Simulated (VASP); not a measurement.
Runs of VASP 6.6.1 on Cd. The structure is that of space group P6_3/mmc (No. 194), or close to it. The cells are those of the table. 

```tsv
cell	gap on the mesh (eV)	pressure (GPa)
a = 3.128, b = 3.128, c = 5.899 Å, angles 90.0, 90.0, 120.0°, 2 atoms	none	-8.0
a = 2.830, b = 2.830, c = 5.618 Å, angles 90.0, 90.0, 120.0°, 2 atoms	none	4.7
a = 3.128, b = 3.128, c = 5.337 Å, angles 90.0, 90.0, 120.0°, 2 atoms	none	-6.1
a = 2.830, b = 2.830, c = 5.477 Å, angles 90.0, 90.0, 120.0°, 2 atoms	none	6.3
a = 2.830, b = 2.830, c = 5.899 Å, angles 90.0, 90.0, 120.0°, 2 atoms	none	2.3
a = 2.830, b = 2.830, c = 5.758 Å, angles 90.0, 90.0, 120.0°, 2 atoms	none	(c)
a = 2.830, b = 2.830, c = 5.337 Å, angles 90.0, 90.0, 120.0°, 2 atoms	none	(b)
a = 2.979, b = 2.979, c = 5.899 Å, angles 90.0, 90.0, 120.0°, 2 atoms	none	(a)
```

Alike in all rows: task single point; level LDA; potentials or basis VASP PAW LDA potentials, release 64 (Cd); no spin polarisation; k mesh 18 × 18 × 8; cutoff (eV) 520; smearing gaussian 0.15 eV.

Question: Fill in the values left out.

Answer: (a) -5.3; (b) 8.4; (c) 3.4.

Caveats: the cell stands under tension (at least some runs); the cell stands under pressure (at least some runs); the stress differs along the axes, from 1 to 7 GPa (at least some runs); the stress differs along the axes, from -2 to 5 GPa (at least some runs); the stress differs along the axes, from -1 to 6 GPa (at least some runs).

A k mesh can miss the band edges, and the runs leave out spin-orbit coupling on Cd.

A gap of «none» marks levels without a gap at the run's occupations.

Run times: 8 timed runs behind this (LDA single point; inputs of 2 atoms) needed 36 to 48 s of wall time each (median 43 s), on one MPI rank of Intel Xeon 6975P-C (Granite Rapids). Launch command: `mpirun -np 1 vasp_std > vasp.out`. The hosts were shared with other jobs, which can slow a run.
